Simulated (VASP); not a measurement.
# Pb (C2/m) in VASP: a series of runs

Pb is run at these levels: PBE+D3(BJ); tasks: single point.

Program: VASP 6.6.1. These are calculated values, not measurements. Logs are shortened: lines on timing, memory, paths and dates and some standing lists are left out, and cuts for length are marked.

**1. The cell of the first run**

The typed cell holds 2 atoms: a = 3.535 Å, b = 3.535 Å, c = 7.092 Å, α = 120.01°, β = 120.01°, γ = 60.21°.

**2. Single point, PBE+D3(BJ) (31.37 Å³/atom)**

The input, INCAR:

```
SYSTEM = Pb
PREC = Accurate
ENCUT = 520
EDIFF = 1E-6
ISMEAR = 0
SIGMA = 0.1
LREAL = .False.
LASPH = .True.
NELM = 80
ALGO = Fast
ISIF = 2
LWAVE = .False.
LCHARG = .False.
GGA = PE
IVDW = 12
NBANDS = 21
```

The input, KPOINTS:

```
regular mesh
0
Gamma
  14 14 8
  0 0 0
```

The input, POSCAR:

```
Pb
1.0
    3.0168880571     -1.7728148031     -0.4989182306
    3.0168880571      1.7728148031     -0.4989182306
   -3.1011359319      0.0000000000      6.3780807581
Pb
2
Direct
    0.0000000000      0.0000000000      0.2500000000
    1.0000000000      1.0000000000      0.7500000000
```

Potentials or basis: VASP PAW PBE potentials, release 64 (Pb_d).

The run is started by

```
cat potpaw_PBE.64/Pb_d/POTCAR > POTCAR
mpirun -np 1 vasp_std > vasp.out
```

OUTCAR:

```text
SYSTEM = Pb
   PREC = Accurate
   ENCUT = 520
   EDIFF = 1E-6
   ISMEAR = 0
   LREAL = .False.
   LASPH = .True.
   NELM = 80
   ISIF = 2
   GGA = PE
   IVDW = 12
 IVDW          = 12

 ion  position               nearest neighbor table
   1  0.000  0.000  0.250-   2 3.54   2 3.54   2 3.54   2 3.54   2 3.55   2 3.55
   2  0.000  0.000  0.750-   1 3.54   1 3.54   1 3.54   1 3.54   1 3.55   1 3.55

  Warning from LATTYP: Got some problem with cell dimensions!
  Tried to take original basis but could not verify dimensions!
  LATTYP: Found a base centered monoclinic cell.
 ALAT       =     6.1157282313
 B/A-ratio  =     0.5797559133
 C/A-ratio  =     1.0019401907
 COS(beta)  =    -0.3289229977

  Lattice vectors:

 A1 = (  -3.0168880571,   1.7728148031,   0.4989182306)
 A2 = (  -3.0168880571,  -1.7728148031,   0.4989182306)
 A3 = (   2.9326401823,   0.0000000000,   5.3802442969)

Analysis of symmetry for initial positions (statically):
=====================================================================
 Subroutine PRICEL returns following result:

  LATTYP: Found a base centered monoclinic cell.
 ALAT       =     6.1157282313
 B/A-ratio  =     0.5797559133
 C/A-ratio  =     0.5798193261
 COS(beta)  =    -0.5781446037

  Lattice vectors:

 A1 = (   3.0168880571,  -1.7728148031,  -0.4989182306)
 A2 = (   3.0168880571,   1.7728148031,  -0.4989182306)
 A3 = (  -1.5505679660,   0.0000000000,   3.1890403790)

   2 primitive cells build up your supercell.

 Routine SETGRP: Setting up the symmetry group for a
 base centered monoclinic supercell.

 Subroutine GETGRP returns: Found  4 space group operations
 (whereof  4 operations were pure point group operations)
 out of a pool of  4 trial point group operations.

The static configuration has the point symmetry C_2h.

Analysis of symmetry for dynamics (positions and initial velocities):
=====================================================================
 Subroutine PRICEL returns following result:

  LATTYP: Found a base centered monoclinic cell.
 ALAT       =     6.1157282313
 B/A-ratio  =     0.5797559133
 C/A-ratio  =     0.5798193261
 COS(beta)  =    -0.5781446037

  Lattice vectors:

 A1 = (   3.0168880571,  -1.7728148031,  -0.4989182306)
 A2 = (   3.0168880571,   1.7728148031,  -0.4989182306)
 A3 = (  -1.5505679660,   0.0000000000,   3.1890403790)

   2 primitive cells build up your supercell.

 Routine SETGRP: Setting up the symmetry group for a
 base centered monoclinic supercell.

 Subroutine GETGRP returns: Found  4 space group operations
 (whereof  4 operations were pure point group operations)
 out of a pool of  4 trial point group operations.

The dynamic configuration has the point symmetry C_2h.

 Subroutine INISYM returns: Found  4 space group operations
 (whereof  4 operations are pure point group operations),
 and found     2 'primitive' translations

----------------------------------------------------------------------------------------

                                     Primitive cell

  volume of cell :      31.3695

  direct lattice vectors                    reciprocal lattice vectors
     3.016888057 -1.772814803 -0.498918231     0.180225307 -0.282037356  0.087628739
     3.016888057  1.772814803 -0.498918231     0.180225307  0.282037356  0.087628739
    -1.550567966  0.000000000  3.189040379     0.056391692  0.000000000  0.340992594

  length of vectors
     3.534601148  3.534601148  3.546017422     0.345984143  0.345984143  0.345624033

  position of ions in fractional coordinates (direct lattice)
     0.000000000  0.000000000  0.500000000

  ion indices of the primitive-cell ions
   primitive index   ion index
                 1           1

----------------------------------------------------------------------------------------

 KPOINTS: regular mesh

Automatic generation of k-mesh.
 Grid dimensions read from file:
 generate k-points for:   14   14    8

 Generating k-lattice:

  Cartesian coordinates                     Fractional coordinates (reciprocal lattice)
     0.012873236 -0.020145525  0.006259196     0.071428571  0.000000000  0.000000000
     0.012873236  0.020145525  0.006259196     0.000000000  0.071428571  0.000000000
     0.003524481  0.000000000  0.021312037     0.000000000  0.000000000  0.125000000

  Length of vectors
     0.024713153  0.024713153  0.021601502

  Shift w.r.t. Gamma in fractional coordinates (k-lattice)
     0.000000000  0.000000000  0.000000000

 Subroutine IBZKPT returns following result:
 ===========================================

 Found    429 irreducible k-points:

 Following reciprocal coordinates:
            Coordinates               Weight
  0.000000  0.000000  0.000000      1.000000
  0.071429 -0.000000  0.000000      4.000000
  0.142857  0.000000  0.000000      4.000000
  0.214286  0.000000  0.000000      4.000000
  0.285714 -0.000000 -0.000000      4.000000
  0.357143  0.000000  0.000000      4.000000
[... 16 lines left out ...]
  0.214286  0.142857  0.000000      4.000000
  0.285714  0.142857  0.000000      4.000000
 [... further k-points ...]
   k-points           NKPTS =    429   k-points in BZ     NKDIM =    429   number of bands    NBANDS=     21
   number of dos      NEDOS =    301   number of ions     NIONS =      2
   total plane-waves  NPLWV =  42336
   dimension x,y,z NGX =    28 NGY =   28 NGZ =   54
   dimension x,y,z NGXF=    56 NGYF=   56 NGZF=  108
   ions per type =               2
   NGX,Y,Z   is equivalent  to a cutoff of  13.17, 13.17, 12.66 a.u.
   NGXF,Y,Z  is equivalent  to a cutoff of  26.34, 26.34, 25.32 a.u.
 SYSTEM =  Pb
   PREC   = accura    normal or accurate (medium, high low for compatibility)
   ISTART =      0    job   : 0-new  1-cont  2-samecut
   ICHARG =      2    charge: 1-file 2-atom 10-const
   ISPIN  =      1    spin polarized calculation?
   LNONCOLLINEAR =      F non collinear calculations
   LSORBIT =      F    spin-orbit coupling
   LASPH  =      T    aspherical Exc in radial PAW
   ENCUT  =  520.0 eV  38.22 Ry    6.18 a.u.   6.57  6.57 13.19*2*pi/ulx,y,z
   NELM   =     80;   NELMIN=  2; NELMDL= -5     # of ELM steps
   EDIFF  = 0.1E-05   stopping-criterion for ELM
   LREAL  =      F    real-space projection
   EDIFFG = 0.1E-04   stopping-criterion for IOM
   NSW    =      0    number of steps for IOM
   IBRION =     -1    ionic relax: 0-MD 1-quasi-New 2-CG
   NFREE  =      0    steps in history (QN), initial steepest desc. (CG)
   ISIF   =      2    stress and relaxation
   ISYM   =      2    0-nonsym 1-usesym 2-fastsym
   POTIM  = 0.5000    time-step for ionic-motion
   TEBEG  =    0.0;   TEEND  =   0.0 temperature during run
   PSTRESS=    0.0 pullay stress
   NELECT =      28.0000    total number of electrons
   NUPDOWN=      -1.0000    fix difference up-down
   EMIN   =  10.00;   EMAX   =-10.00  energy-range for DOS
   EFERMI =   0.00;   METHOD = LEGACY
   ISMEAR =     0;   SIGMA  =   0.10  broadening in eV -4-tet -1-fermi 0-gaus
   EFERMI_NEDOS =   21; number of points for ismear=-14 and -15
   IALGO  =     68    algorithm
   IMIX   =      4    mixing-type and parameters
     AMIX     =   0.40;   BMIX     =  1.00
     AMIX_MAG =   1.60;   BMIX_MAG =  1.00
  volume/ion in A,a.u.               =      31.37       211.69
  Fermi-wavevector in a.u.,A,eV,Ry     =   1.251070  2.364180 21.295517  1.565176
  Thomas-Fermi vector in A             =   2.385035
   LORBIT       =      0    0 simple, 1 ext, 2 COOP (PROOUT), +10 PAW based schemes
   GGA     = PE    functional components
   LHFCALC =     F    Hartree Fock is set to
   AEXX    =    0.0000 exact exchange contribution
   IVDW    =    12    specifies the selected vdW correction
   LEPSILON=     F    determine dielectric tensor
   LRPA    =     F    only Hartree local field effects (RPA)
 non-spin polarized calculation
 RMM-DIIS sequential band-by-band and
 Gauss-broadening in eV      SIGMA  =   0.10
  energy-cutoff  :      520.00
  volume of cell :       62.74
 maximum number of plane-waves:      1722
   NGX = 13   NGY = 13   NGZ = 27

 number of electron      28.0000005 magnetization

 Free energy of the ion-electron system (eV)
  ---------------------------------------------------
  ext. energy  EPLUGINS =         0.00000000
  ---------------------------------------------------
  free energy    TOTEN  =        -7.13298116 eV

  energy without entropy =       -7.12878818  energy(sigma->0) =       -7.13088467

 E-fermi :   6.9403     XC(G=0): -10.0230

 val. band max:        6.9395327279   @ k =   0.3571   0.0000   0.5000
 cond. band min:       6.9467963796   @ k =   0.5000   0.1429   0.3750
 fundamental gap:      0.0072636517
 Fermi energy:         6.9402564191

 k-point     1 :       0.0000    0.0000    0.0000
  band No.  band energies     occupation
      1     -10.1642      2.00000
      2     -10.1449      2.00000
      3     -10.1436      2.00000
      4     -10.1391      2.00000
      5     -10.1356      2.00000
      6     -10.1294      2.00000
[... 13 lines left out ...]
     20      16.1338      0.00000
     21      16.6488      0.00000

 k-point     2 :       0.0714   -0.0000    0.0000
  band No.  band energies     occupation
      1     -10.1586      2.00000
      2     -10.1426      2.00000
      3     -10.1381      2.00000
      4     -10.1343      2.00000
      5     -10.1335      2.00000
      6     -10.1188      2.00000
[... 13 lines left out ...]
     20      16.3885      0.00000
     21      16.8946      0.00000

 k-point     3 :       0.1429    0.0000    0.0000
  band No.  band energies     occupation
      1     -10.1655      2.00000
      2     -10.1429      2.00000
      3     -10.1230      2.00000
      4     -10.1187      2.00000
      5     -10.1147      2.00000
      6     -10.0862      2.00000
[... 13 lines left out ...]
     20      16.0567      0.00000
     21      18.4111      0.00000

 k-point     4 :       0.2143    0.0000    0.0000
  band No.  band energies     occupation
      1     -10.1883      2.00000
      2     -10.1454      2.00000
      3     -10.1131      2.00000
      4     -10.1085      2.00000
      5     -10.0973      2.00000
      6     -10.0383      2.00000
[... 13 lines left out ...]
     20      15.8168      0.00000
     21      18.7110      0.00000

 k-point     5 :       0.2857   -0.0000   -0.0000
  band No.  band energies     occupation
      1     -10.2180      2.00000
      2     -10.1504      2.00000
      3     -10.1267      2.00000
      4     -10.1158      2.00000
      5     -10.1109      2.00000
      6      -9.9851      2.00000
[... 13 lines left out ...]
     20      15.6957      0.00000
     21      17.3095      0.00000

 k-point     6 :       0.3571    0.0000    0.0000
  band No.  band energies     occupation
      1     -10.2505      2.00000
      2     -10.1696      2.00000
      3     -10.1566      2.00000
      4     -10.1246      2.00000
      5     -10.1197      2.00000
      6      -9.9387      2.00000
[... 13 lines left out ...]
     20      15.3712      0.00000
     21      15.6991      0.00000

 k-point     7 :       0.4286    0.0000    0.0000
  band No.  band energies     occupation
      1     -10.2781      2.00000
      2     -10.1973      2.00000
      3     -10.1617      2.00000
      4     -10.1324      2.00000
      5     -10.1274      2.00000
      6      -9.9117      2.00000
[... 13 lines left out ...]
     20      13.9386      0.00000
     21      15.8317      0.00000
[... 291 lines left out ...]
      1     -10.1600      2.00000
      2     -10.1464      2.00000
      3     -10.1163      2.00000
      4     -10.1127      2.00000
      5     -10.1061      2.00000
      6     -10.0522      2.00000
[... 13 lines left out ...]
     20      16.4506      0.00000
     21      18.1247      0.00000

 k-point    21 :      -0.0714    0.0714    0.0000
  band No.  band energies     occupation
      1     -10.1471      2.00000
      2     -10.1460      2.00000
      3     -10.1406      2.00000
      4     -10.1298      2.00000
      5     -10.1185      2.00000
      6     -10.0934      2.00000
[... 13 lines left out ...]
     20      16.4099      0.00000
     21      17.2508      0.00000

 k-point    22 :       0.1429    0.1429    0.0000
  band No.  band energies     occupation
      1     -10.1672      2.00000
      2     -10.1408      2.00000
      3     -10.1211      2.00000
      4     -10.0944      2.00000
      5     -10.0933      2.00000
      6     -10.0917      2.00000
[... 13 lines left out ...]
     20      15.3951      0.00000
     21      17.3685      0.00000

 k-point    23 :       0.2143    0.1429    0.0000
  band No.  band energies     occupation
      1     -10.1758      2.00000
      2     -10.1313      2.00000
      3     -10.1291      2.00000
      4     -10.0778      2.00000
      5     -10.0734      2.00000
      6     -10.0570      2.00000
[... 13 lines left out ...]
     20      15.5677      0.00000
     21      16.4800      0.00000

 k-point    24 :       0.2857    0.1429    0.0000
  band No.  band energies     occupation
      1     -10.1766      2.00000
      2     -10.1572      2.00000
      3     -10.1198      2.00000
      4     -10.0885      2.00000
      5     -10.0667      2.00000
      6     -10.0417      2.00000
[... 13 lines left out ...]
     20      15.8282      0.00000
     21      16.7726      0.00000

 [... further k-points ...]

------------------------ aborting loop because EDIFF is reached ----------------------------------------

 Edisp (eV)   -0.79155

 E8    (eV) :    -0.4012

  FORCE on cell =-STRESS in cart. coord.  units (eV):
  Direction    XX          YY          ZZ          XY          YZ          ZX
  --------------------------------------------------------------------------------------
  -------------------------------------------------------------------------------------
  Total      -0.52855    -0.52601    -0.51381     0.00000     0.00000    -0.00196
  in kB     -13.49764   -13.43282   -13.12133     0.00000     0.00000    -0.05002
  external pressure =      -13.35 kB  Pullay stress =        0.00 kB

 VOLUME and BASIS-vectors are now :
 -----------------------------------------------------------------------------
  energy-cutoff  :      520.00
  volume of cell :       62.74
      direct lattice vectors                 reciprocal lattice vectors
     3.016888057 -1.772814803 -0.498918231     0.180225307 -0.282037356  0.087628739
     3.016888057  1.772814803 -0.498918231     0.180225307  0.282037356  0.087628739
    -3.101135932  0.000000000  6.378080758     0.028195846  0.000000000  0.170496297

 POSITION                                       TOTAL-FORCE (eV/Angst)
 -----------------------------------------------------------------------------------
     -0.77528      0.00000      1.59452        -0.000000      0.000000      0.000000
     -2.32585      0.00000      4.78356         0.000000     -0.000000     -0.000000
 -----------------------------------------------------------------------------------
    total drift:                               -0.000000      0.000000      0.000000

  FREE ENERGIE OF THE ION-ELECTRON SYSTEM (eV)
  ---------------------------------------------------
  free  energy   TOTEN  =        -7.9245283702 eV

  energy  without entropy=       -7.9203353954  energy(sigma->0) =       -7.92243188
```

Run time: 8.1 min. Hardware: 1 thread of Intel Xeon Platinum 8488C (Sapphire Rapids), shared host; peak memory 0.55 GiB.

What came out:

* Free energy: -7.9245 eV
* Pressure: -1.3 GPa
* Band gap on the k mesh: zero (bands 14 and 15 overlap by 6.90 eV)
* Dispersion energy per atom: -0.396 eV

Caveat: spin-orbit coupling is left out, which moves the levels of the heavy elements.

**3. Single point, PBE+D3(BJ) (32.28 Å³/atom)**

This run uses another cell than the first one, of 32.28 Å³/atom.

The input, INCAR:

```
SYSTEM = Pb
PREC     = Accurate       ! precision mode
ENCUT    = 520            ! plane-wave cutoff, eV
EDIFF    = 1E-6           ! SCF threshold, eV
ISMEAR   = 0              ! smearing method
SIGMA    = 0.1            ! smearing width, eV
LREAL    = .FALSE.        ! projectors in reciprocal space
LASPH    = .TRUE.         ! aspherical terms in the spheres
NELM     = 100            ! most SCF steps
ALGO     = Fast           ! electronic algorithm
ISIF     = 2              ! what is computed and relaxed
LWAVE    = .FALSE.        ! write WAVECAR
LCHARG   = .FALSE.        ! write CHGCAR
GGA      = PE             ! functional
IVDW     = 12             ! dispersion correction
NBANDS   = 21             ! bands
```

The input, KPOINTS:

```
Automatic mesh
0
G
  14 14 8
  0 0 0
```

The input, POSCAR:

```
Pb
1.0
    3.0458983758     -1.7898621451     -0.5037158156
    3.0458983758      1.7898621451     -0.5037158156
   -3.1309563760      0.0000000000      6.4394122202
Pb
2
Direct
    0.0000000000      0.0000000000      0.2500000000
    1.0000000000      1.0000000000      0.7500000000
```

Potentials or basis: VASP PAW PBE potentials, release 64 (Pb_d).

The run is started by

```
cat potpaw_PBE.64/Pb_d/POTCAR > POTCAR
mpirun -np 1 vasp_std > vasp.out
```

Run time: 7.8 min. Hardware: 1 thread of Intel Xeon Platinum 8488C (Sapphire Rapids), shared host; peak memory 0.56 GiB.

It converged, with:

```
Free energy                : -7.9042 eV
Pressure                   : -2.4 GPa
Band gap on the k mesh     : zero (bands 14 and 15 overlap by 6.69 eV)
Dispersion energy per atom : -0.384 eV
```

Levels at points of the mesh, in eV from the Fermi level:
```tsv
k point	band 10	band 11	band 12	band 13	band 14	band 15	band 16	band 17	band 18	band 19
(0.00, 0.00, 0.00)	-16.83	-11.37	-8.11	-3.93	5.19	5.27	6.88	6.91	6.93	8.92
(0.50, 0.00, 0.00)	-16.80	-8.10	-6.85	-3.93	-3.07	1.95	2.00	5.17	5.19	5.25
(0.50, 0.50, 0.00)	-16.80	-8.09	-6.80	-3.93	-3.03	1.92	1.92	5.14	5.17	5.23
(0.00, 0.00, 0.50)	-16.91	-10.26	-10.26	0.62	0.62	5.93	5.93	5.98	5.98	8.69
(0.50, 0.00, 0.50)	-16.83	-7.76	-7.76	-2.33	-2.33	0.94	0.94	3.25	3.25	6.67
(0.50, 0.50, 0.50)	-16.82	-7.73	-7.73	-2.34	-2.34	0.98	0.98	3.18	3.18	6.62
```

Caveat: spin-orbit coupling is left out, which moves the levels of the heavy elements.

The gap in the log of VASP goes by the Fermi energy; the results here count the filled bands.